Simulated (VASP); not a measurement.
# Pt (R-3m) in VASP: a series of runs

Runs on Pt. Level: PBE. Tasks: single point.

Everything below comes from runs of VASP 6.6.1. Logs are shortened: lines on timing, memory, paths and dates and some standing lists are left out, and cuts for length are marked.

## 1. The cell of the first run

It takes space group R-3m (No. 166, trigonal). Conventional cell: a = 2.681 Å, b = 2.681 Å, c = 8.114 Å, α = 90.00°, β = 90.00°, γ = 120.00°. Within 3.5 Å of Pt (site symmetry -3m) lie 12 Pt at 2.68 to 3.12 Å.

## 2. Single point, PBE

INCAR

```
SYSTEM = Pt
ALGO     = Fast           ! electronic algorithm
EDIFF    = 1E-6           ! SCF threshold, eV
ENCUT    = 520            ! plane-wave cutoff, eV
GGA      = PE             ! functional
ISIF     = 2              ! what is computed and relaxed
ISMEAR   = 0              ! smearing method
LASPH    = .True.         ! aspherical terms in the spheres
LCHARG   = .False.        ! write CHGCAR
LREAL    = .False.        ! projectors in reciprocal space
LWAVE    = .False.        ! write WAVECAR
NBANDS   = 11             ! bands
NELM     = 100            ! most SCF steps
PREC     = Accurate       ! precision mode
SIGMA    = 0.15           ! smearing width, eV
```

KPOINTS

```
k-points
0
Gamma
  20 20 20
  0 0 0
```

POSCAR

```
Pt
1.0
    0.2977447067      2.1933860062      2.1933860062
    2.1933860062      0.2977447067      2.1933860062
    2.1933860062      2.1933860062      0.2977447067
Pt
1
Direct
    0.0000000000      0.0000000000      0.0000000000
```

Potentials or basis: VASP PAW PBE potentials, release 64 (Pt).

Launch:

```sh
$ cat potpaw_PBE.64/Pt/POTCAR > POTCAR
$ mpirun -np 1 vasp_std > vasp.out
```

OUTCAR:

```text
SYSTEM = Pt
   EDIFF = 1E-6
   ENCUT = 520
   GGA = PE
   ISIF = 2
   ISMEAR = 0
   LASPH = .True.
   LREAL = .False.
   NELM = 100
   PREC = Accurate

 ion  position               nearest neighbor table
   1  0.000  0.000  0.000-

  LATTYP: Found a trigonal (rhomboedric) cell.
 ALAT       =     3.1161733352
 COS(alpha) =     0.6299425859

  Lattice vectors:

 A1 = (   0.2977447067,   2.1933860062,   2.1933860062)
 A2 = (   2.1933860062,   0.2977447067,   2.1933860062)
 A3 = (   2.1933860062,   2.1933860062,   0.2977447067)

Analysis of symmetry for initial positions (statically):
=====================================================================
 Subroutine PRICEL returns:
 Original cell was already a primitive cell.

 Routine SETGRP: Setting up the symmetry group for a
 trigonal (rhombohedral) supercell.

 Subroutine GETGRP returns: Found 12 space group operations
 (whereof 12 operations were pure point group operations)
 out of a pool of 12 trial point group operations.

The static configuration has the point symmetry D_3d.

Analysis of symmetry for dynamics (positions and initial velocities):
=====================================================================
 Subroutine PRICEL returns:
 Original cell was already a primitive cell.

 Routine SETGRP: Setting up the symmetry group for a
 trigonal (rhombohedral) supercell.

 Subroutine GETGRP returns: Found 12 space group operations
 (whereof 12 operations were pure point group operations)
 out of a pool of 12 trial point group operations.

The dynamic configuration has the point symmetry D_3d.

 Subroutine INISYM returns: Found 12 space group operations
 (whereof 12 operations are pure point group operations),
 and found     1 'primitive' translations

----------------------------------------------------------------------------------------

                                     Primitive cell

  volume of cell :      16.8336

  direct lattice vectors                    reciprocal lattice vectors
     0.297744707  2.193386006  2.193386006    -0.280527577  0.246998385  0.246998385
     2.193386006  0.297744707  2.193386006     0.246998385 -0.280527577  0.246998385
     2.193386006  2.193386006  0.297744707     0.246998385  0.246998385 -0.280527577

  length of vectors
     3.116173335  3.116173335  3.116173335     0.448009069  0.448009069  0.448009069

  position of ions in fractional coordinates (direct lattice)
     0.000000000  0.000000000  0.000000000

  ion indices of the primitive-cell ions
   primitive index   ion index
                 1           1

----------------------------------------------------------------------------------------

 KPOINTS: k-points

Automatic generation of k-mesh.
 Grid dimensions read from file:
 generate k-points for:   20   20   20

 Generating k-lattice:

  Cartesian coordinates                     Fractional coordinates (reciprocal lattice)
    -0.014026379  0.012349919  0.012349919     0.050000000 -0.000000000 -0.000000000
     0.012349919 -0.014026379  0.012349919    -0.000000000  0.050000000 -0.000000000
     0.012349919  0.012349919 -0.014026379    -0.000000000 -0.000000000  0.050000000

  Length of vectors
     0.022400453  0.022400453  0.022400453

  Shift w.r.t. Gamma in fractional coordinates (k-lattice)
     0.000000000  0.000000000  0.000000000

 Subroutine IBZKPT returns following result:
 ===========================================

 Found    781 irreducible k-points:

 Following reciprocal coordinates:
            Coordinates               Weight
  0.000000  0.000000  0.000000      1.000000
  0.050000  0.000000  0.000000      6.000000
  0.100000  0.000000 -0.000000      6.000000
  0.150000  0.000000  0.000000      6.000000
  0.200000  0.000000 -0.000000      6.000000
  0.250000  0.000000 -0.000000      6.000000
[... 16 lines left out ...]
 -0.400000  0.050000 -0.000000     12.000000
 -0.350000  0.050000 -0.000000     12.000000
 [... further k-points ...]
   k-points           NKPTS =    781   k-points in BZ     NKDIM =    781   number of bands    NBANDS=     11
   number of dos      NEDOS =    301   number of ions     NIONS =      1
   total plane-waves  NPLWV =  13824
   dimension x,y,z NGX =    24 NGY =   24 NGZ =   24
   dimension x,y,z NGXF=    48 NGYF=   48 NGZF=   48
   ions per type =               1
   NGX,Y,Z   is equivalent  to a cutoff of  12.80, 12.80, 12.80 a.u.
   NGXF,Y,Z  is equivalent  to a cutoff of  25.61, 25.61, 25.61 a.u.
 SYSTEM =  Pt
   PREC   = accura    normal or accurate (medium, high low for compatibility)
   ISTART =      0    job   : 0-new  1-cont  2-samecut
   ICHARG =      2    charge: 1-file 2-atom 10-const
   ISPIN  =      1    spin polarized calculation?
   LNONCOLLINEAR =      F non collinear calculations
   LSORBIT =      F    spin-orbit coupling
   LASPH  =      T    aspherical Exc in radial PAW
   ENCUT  =  520.0 eV  38.22 Ry    6.18 a.u.   5.79  5.79  5.79*2*pi/ulx,y,z
   NELM   =    100;   NELMIN=  2; NELMDL= -5     # of ELM steps
   EDIFF  = 0.1E-05   stopping-criterion for ELM
   LREAL  =      F    real-space projection
   EDIFFG = 0.1E-04   stopping-criterion for IOM
   NSW    =      0    number of steps for IOM
   IBRION =     -1    ionic relax: 0-MD 1-quasi-New 2-CG
   NFREE  =      0    steps in history (QN), initial steepest desc. (CG)
   ISIF   =      2    stress and relaxation
   ISYM   =      2    0-nonsym 1-usesym 2-fastsym
   POTIM  = 0.5000    time-step for ionic-motion
   TEBEG  =    0.0;   TEEND  =   0.0 temperature during run
   PSTRESS=    0.0 pullay stress
   NELECT =      10.0000    total number of electrons
   NUPDOWN=      -1.0000    fix difference up-down
   EMIN   =  10.00;   EMAX   =-10.00  energy-range for DOS
   EFERMI =   0.00;   METHOD = LEGACY
   ISMEAR =     0;   SIGMA  =   0.15  broadening in eV -4-tet -1-fermi 0-gaus
   EFERMI_NEDOS =   21; number of points for ismear=-14 and -15
   IALGO  =     68    algorithm
   IMIX   =      4    mixing-type and parameters
     AMIX     =   0.40;   BMIX     =  1.00
     AMIX_MAG =   1.60;   BMIX_MAG =  1.00
  volume/ion in A,a.u.               =      16.83       113.60
  Fermi-wavevector in a.u.,A,eV,Ry     =   1.376203  2.600646 25.768541  1.893934
  Thomas-Fermi vector in A             =   2.501469
   LORBIT       =      0    0 simple, 1 ext, 2 COOP (PROOUT), +10 PAW based schemes
   GGA     = PE    functional components
   LHFCALC =     F    Hartree Fock is set to
   AEXX    =    0.0000 exact exchange contribution
   IVDW    =     0    specifies the selected vdW correction
   LEPSILON=     F    determine dielectric tensor
   LRPA    =     F    only Hartree local field effects (RPA)
 non-spin polarized calculation
 RMM-DIIS sequential band-by-band and
 Gauss-broadening in eV      SIGMA  =   0.15
  energy-cutoff  :      520.00
  volume of cell :       16.83
 maximum number of plane-waves:       467
   NGX = 11   NGY = 11   NGZ = 11

 number of electron      10.0000000 magnetization

 Free energy of the ion-electron system (eV)
  ---------------------------------------------------
  ext. energy  EPLUGINS =         0.00000000
  ---------------------------------------------------
  free energy    TOTEN  =        -5.89307667 eV

  energy without entropy =       -5.87468153  energy(sigma->0) =       -5.88387910

 E-fermi :   9.1818     XC(G=0): -12.7815

 val. band max:        9.1814130140   @ k =  -0.4500   0.3500   0.0500
 cond. band min:       9.1834790284   @ k =   0.4000   0.2500   0.2500
 fundamental gap:      0.0020660143
 Fermi energy:         9.1817687316

 k-point     1 :       0.0000    0.0000    0.0000
  band No.  band energies     occupation
      1       0.1396      2.00000
      2       4.8585      2.00000
      3       6.0871      2.00000
      4       6.0871      2.00000
      5       8.5072      2.00000
      6       8.5072      2.00000
      7      21.9437      0.00000
      8      26.3471      0.00000
      9      31.1724      0.00000
     10      31.1724      0.00000
     11      32.0597      0.00000

 k-point     2 :       0.0500    0.0000    0.0000
  band No.  band energies     occupation
      1       0.2474      2.00000
      2       4.9048      2.00000
      3       6.0295      2.00000
      4       6.1620      2.00000
      5       8.4291      2.00000
      6       8.4757      2.00000
      7      22.1097      0.00000
      8      26.4937      0.00000
      9      30.2532      0.00000
     10      31.2621      0.00000
     11      32.5273      0.00000

 k-point     3 :       0.1000    0.0000   -0.0000
  band No.  band energies     occupation
      1       0.5632      2.00000
      2       5.0360      2.00000
      3       5.8751      2.00000
      4       6.3830      2.00000
      5       8.2182      2.00000
      6       8.3857      2.00000
      7      22.5619      0.00000
      8      26.8119      0.00000
      9      29.0072      0.00000
     10      31.5161      0.00000
     11      32.6583      0.00000

 k-point     4 :       0.1500    0.0000    0.0000
  band No.  band energies     occupation
      1       1.0611      2.00000
      2       5.2175      2.00000
      3       5.6874      2.00000
      4       6.7381      2.00000
      5       7.9371      2.00000
      6       8.2513      2.00000
      7      23.1407      0.00000
      8      26.5916      0.00000
      9      28.5315      0.00000
     10      31.8849      0.00000
     11      32.2700      0.00000
[... 239 lines left out ...]
 k-point    22 :      -0.4500    0.0500   -0.0000
  band No.  band energies     occupation
      1       2.9013      2.00000
      2       5.0724      2.00000
      3       7.2226      2.00000
      4       8.1736      2.00000
      5       9.1839      0.98369
      6      10.8592      0.00000
      7      15.9589      0.00000
      8      22.7372      0.00000
      9      26.2271      0.00000
     10      28.0254      0.00000
     11      33.2188      0.00000

 k-point    23 :      -0.4000    0.0500   -0.0000
  band No.  band energies     occupation
      1       2.9343      2.00000
      2       5.1565      2.00000
      3       7.2824      2.00000
      4       7.7606      2.00000
      5       8.6848      2.00000
      6      10.3409      0.00000
      7      17.1996      0.00000
      8      23.1551      0.00000
      9      26.5978      0.00000
     10      28.5294      0.00000
     11      32.6826      0.00000

 k-point    24 :      -0.3500    0.0500   -0.0000
  band No.  band energies     occupation
      1       2.9658      2.00000
      2       5.2698      2.00000
      3       7.0668      2.00000
      4       7.3872      2.00000
      5       8.0715      2.00000
      6       9.7080      0.00000
      7      18.9088      0.00000
      8      23.8332      0.00000
      9      27.2280      0.00000
     10      29.4424      0.00000
     11      31.6734      0.00000

 [... further k-points ...]

------------------------ aborting loop because EDIFF is reached ----------------------------------------

  FORCE on cell =-STRESS in cart. coord.  units (eV):
  Direction    XX          YY          ZZ          XY          YZ          ZX
  --------------------------------------------------------------------------------------
  -------------------------------------------------------------------------------------
  Total       -0.4402052     -0.4402052     -0.4402052     -0.8549134     -0.8549134     -0.8549134
  in kB      -41.8975552    -41.8975552    -41.8975552    -81.3683693    -81.3683693    -81.3683693
  external PRESSURE =     -41.8975552 kB  Pullay stress =       0.0000000 kB

 VOLUME and BASIS-vectors are now :
 -----------------------------------------------------------------------------
  energy-cutoff  :      520.00
  volume of cell :       16.83
      direct lattice vectors                 reciprocal lattice vectors
     0.297744707  2.193386006  2.193386006    -0.280527577  0.246998385  0.246998385
     2.193386006  0.297744707  2.193386006     0.246998385 -0.280527577  0.246998385
     2.193386006  2.193386006  0.297744707     0.246998385  0.246998385 -0.280527577

 POSITION                                       TOTAL-FORCE (eV/Angst)
 -----------------------------------------------------------------------------------
      0.00000      0.00000      0.00000        -0.000000      0.000000      0.000000
 -----------------------------------------------------------------------------------
    total drift:                               -0.000000     -0.000000     -0.000000

  FREE ENERGIE OF THE ION-ELECTRON SYSTEM (eV)
  ---------------------------------------------------
  free  energy   TOTEN  =        -5.8930766742 eV

  energy  without entropy=       -5.8746815267  energy(sigma->0) =       -5.88387910
```

Wall time 85 s (1 thread of Intel Xeon Platinum 8259CL at 2.50GHz (Skylake/Cascade Lake), shared host); peak memory 0.26 GiB.

Results:

| Quantity | Value |
| --- | --- |
| Free energy | -5.8931 eV |
| Pressure | -4.2 GPa |
| Band gap on the k mesh | zero (bands 5 and 6 overlap by 2.23 eV) |

Stress tensor (GPa, compression positive):
```
-4.19 -8.14 -8.14
-8.14 -4.19 -8.14
-8.14 -8.14 -4.19
```

Levels at points of the mesh, in eV from the Fermi level:
```csv
k point,band 3,band 4,band 5,band 6,band 7,band 8
"(0.00, 0.00, 0.00)",-3.09,-3.09,-0.67,-0.67,12.76,17.17
"(0.50, 0.00, 0.00)",-1.90,-0.81,0.74,0.95,6.56,13.32
"(0.50, 0.50, 0.00)",-0.29,0.22,1.02,2.31,8.42,9.15
"(0.50, 0.50, 0.50)",-3.24,-1.13,0.04,0.04,2.60,15.92
```

Caveat: the cell stands under tension; spin-orbit coupling is left out, which moves the levels of the heavy elements.

(Part 1 of 2 ends here.)
